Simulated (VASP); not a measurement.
## Mg2NCl: single point with PBE

Mg2NCl:

```xyz
4
Lattice="1.6597 0.9582 6.0077 -1.6597 0.9582 6.0077 0.0000 -1.9164 6.0077" Properties=species:S:1:pos:R:3 pbc="T T T"
Mg    0.0000    0.0000    4.0153
Mg    0.0000    0.0000   14.0077
N     0.0000    0.0000    9.0115
Cl    0.0000    0.0000    0.0000
```

| Property | Result |
| --- | --- |
| Program | VASP 6.6.1 |
| Task | single point |
| Functional | PBE |
| Potentials or basis | VASP PAW PBE potentials, release 64 (Mg, N, Cl) |
| Cutoff | 520 eV |
| k mesh | 12 × 12 × 12 |
| Occupations | gaussian, width 0.02 eV |
| Spin | no spin polarisation |
| Dipole correction | no |
| Further INCAR settings | ALGO = Normal; EDIFF = 1e-06; NBANDS = 16 |

```yaml
Pressure: -0.4 GPa
Largest_force: 0.053 eV/Å
Band_gap_on_the_k_mesh: 2.20 eV
```

Forces on the atoms (eV/Å):
```
Mg   0.000  0.000 -0.053
Mg   0.000  0.000  0.053
N    0.000  0.000  0.000
Cl   0.000  0.000  0.000
```

Stress tensor (GPa, compression positive):
```
-0.30  0.00  0.00
 0.00 -0.30  0.00
 0.00  0.00 -0.46
```

Levels at points of the mesh, in eV from the valence-band top:
```tsv
k point	band 4	band 5	band 6	band 7	band 8	band 9	band 10	band 11	band 12	band 13
(0.00, 0.00, 0.00)	-2.37	-2.37	-1.03	0.00	0.00	2.20	5.36	8.33	8.88	9.50
(0.50, 0.00, 0.00)	-4.60	-3.88	-3.17	-1.46	-0.78	4.37	5.80	6.30	7.08	7.39
(0.50, 0.50, 0.00)	-5.16	-3.19	-3.00	-0.80	-0.72	3.20	3.98	5.48	8.87	8.95
(0.50, 0.50, 0.50)	-2.67	-2.36	-2.36	-0.02	-0.02	4.47	4.85	7.12	8.22	9.71
```

Run time: 7.4 min on 1 thread of Intel Xeon 6975P-C, with other jobs on the host, peak memory 0.44 GiB.

A k mesh can miss the band edges.
